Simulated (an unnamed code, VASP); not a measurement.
## One calculation of CdS, two programs

File POSCAR:

```
CdS
1.0
   -0.1074349958      2.6193415484      2.6193415484
    2.6193415484     -0.1074349958      2.6193415484
    2.6193415484      2.6193415484     -0.1074349958
Cd S
1 1
Direct
    0.0000000000      0.0000000000      0.0000000000
    0.5000000000      0.5000000000      0.5000000000
```

INCAR.step1

```
SYSTEM = CdS
PREC     = Accurate       ! precision mode
ENCUT    = 700            ! plane-wave cutoff, eV
ISMEAR   = -1             ! smearing method
SIGMA    = 0.02           ! smearing width, eV
LREAL    = .FALSE.        ! projectors in reciprocal space
LASPH    = .TRUE.         ! aspherical terms in the spheres
NELM     = 120            ! most SCF steps
NBANDS   = 20             ! bands
GGA      = PE             ! functional
ALGO     = Normal         ! electronic algorithm
EDIFF    = 1E-5           ! SCF threshold, eV
LWAVE    = .TRUE.         ! write WAVECAR
LCHARG   = .FALSE.        ! write CHGCAR
GGA_COMPAT= .FALSE.
```

INCAR.step2

```
SYSTEM = CdS
PREC     = Accurate       ! precision mode
ENCUT    = 700            ! plane-wave cutoff, eV
EDIFF    = 1E-6           ! SCF threshold, eV
ISMEAR   = -1             ! smearing method
SIGMA    = 0.02           ! smearing width, eV
LREAL    = .FALSE.        ! projectors in reciprocal space
LASPH    = .TRUE.         ! aspherical terms in the spheres
NELM     = 120            ! most SCF steps
ALGO     = Normal         ! electronic algorithm
ISIF     = 2              ! what is computed and relaxed
LWAVE    = .FALSE.        ! write WAVECAR
LCHARG   = .TRUE.         ! write CHGCAR
METAGGA  = R2SCAN         ! meta-GGA
LMIXTAU  = .TRUE.       
LELF     = .TRUE.         ! ELF
LVHAR    = .TRUE.       
NBANDS   = 20             ! bands
ISTART   = 1            
GGA_COMPAT= .FALSE.
```

KPOINTS

```
regular mesh
0
G
  8 8 8
  0 0 0
```

Input for the unnamed code:

```yaml
crystal:
  lattice:
    - [-0.1074349958, 2.6193415484, 2.6193415484]
    - [2.6193415484, -0.1074349958, 2.6193415484]
    - [2.6193415484, 2.6193415484, -0.1074349958]
  atoms:
    - { symbol: Cd, position: [0.0, 0.0, 0.0] }
    - { symbol: S, position: [0.5, 0.5, 0.5] }
kpoints:
  mp_grid: { grid: [8, 8, 8] }
  band_path:
    path:
      - [0.0, 0.0, 0.0]
      - [0.5, 0.0, 0.5]
      - [0.625, 0.25, 0.625]
      - [0.375, 0.375, 0.75]
      - [0.5, 0.5, 0.5]
      - [0.5, 0.25, 0.75]
    npoints: 1
hamiltonian:
  xc: r2scan
scf:
  occupations: { method: fermi_dirac, width: 0.02 }
  n_extra_bands: 4
output:
  forces: true
  stress: true
  eigenvalues: true
```

Change from the starting cell: shear_111 strain -5.9%.

Alike in both runs: task single point; functional r2SCAN; k mesh 8 × 8 × 8; occupations fermi-dirac, width 0.02 eV; no spin polarisation.

```csv
,VASP,unnamed code
version,VASP 6.6.1,unnamed code
potentials or method,"VASP PAW PBE potentials, release 64 (Cd_sv_GW, S)","plane waves, PAW"
plane-wave cutoff (eV),700,500
valence electrons in the cell,26,26
```

```csv
,VASP,unnamed code,unnamed code less VASP
pressure (GPa),5.6,5.7,+0.10
"traceless stress, the component that is largest in VASP (GPa)",1.44,1.44,0.000
```

VASP's potentials were made for PBE, not for r2SCAN.
